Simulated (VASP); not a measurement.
Here is a VASP 6.6.1 calculation.

The input INCAR:

```
ALGO = Normal
EDIFF = 1E-6
ENCUT = 420
GGA = PE
GGA_COMPAT = False
ISIF = 2
ISMEAR = 0
LASPH = True
LCHARG = False
LREAL = False
LWAVE = False
NBANDS = 36
NELECT = 48.0
NELM = 120
PREC = Accurate
SIGMA = 0.05
```

Contents of KPOINTS:

```
k-points
0
Gamma
  4 6 6
```

Contents of POSCAR:

```
B6P6H
1.0
    0.0000000000      0.0000000000     -5.3056159552
    4.7996152817      2.7710591750      0.0000000000
    0.0000000001     -5.5421183499      0.0000000000
B P H
6 6 1
Direct
    0.4996208853      0.6666666667      0.6666666667
    0.4996208853      0.3333333333      1.0000000000
    0.4996208853      1.0000000000      0.3333333333
    0.9996208853      0.3333333333      0.3333333333
    0.9996208853      1.0000000000      0.6666666667
    0.9996208853      0.6666666667      0.0000000000
    0.1253791147      0.6666666667      0.6666666667
    0.1253791147      0.3333333333      1.0000000000
    0.1253791147      1.0000000000      0.3333333333
    0.6253791147      0.3333333333      0.3333333333
    0.6253791147      1.0000000000      0.6666666667
    0.6253791147      0.6666666667      0.0000000000
    1.1662875520      1.1388888889      0.9444444444
```

Potentials or basis: VASP PAW PBE potentials, release 64 (B, P, H).

Run with:

```console
$ cat potpaw_PBE.64/B/POTCAR potpaw_PBE.64/P/POTCAR potpaw_PBE.64/H/POTCAR > POTCAR
$ mpirun -np 1 vasp_std > vasp.out
```

Question: What does it give for the largest force?

Answer: 27.734 eV/Å.

Forces in eV/Å, atoms in the order of the input:
```
B    -0.012  -0.042  -0.234
B     0.286   0.035  -0.898
B     0.016   0.054  -0.316
B     0.197  -0.434   0.614
B    -1.340   0.812   0.923
B     0.506   0.699   0.819
P    -0.566   0.014  -0.356
P    26.778   5.031   5.177
P     0.095  -0.366  -0.639
P     0.045   0.013   0.245
P     0.100  -0.093   0.218
P    -0.026   0.028   0.169
H   -26.079  -5.751  -5.722
```

Caveat: the cell carries a net charge on a neutralising background, which shifts energy and pressure.

Timing: the PBE single point behind this (13 atoms in its input) needed 8.1 min on one MPI rank of virtual AMD Turin. The host was shared with other jobs, which can slow a run.
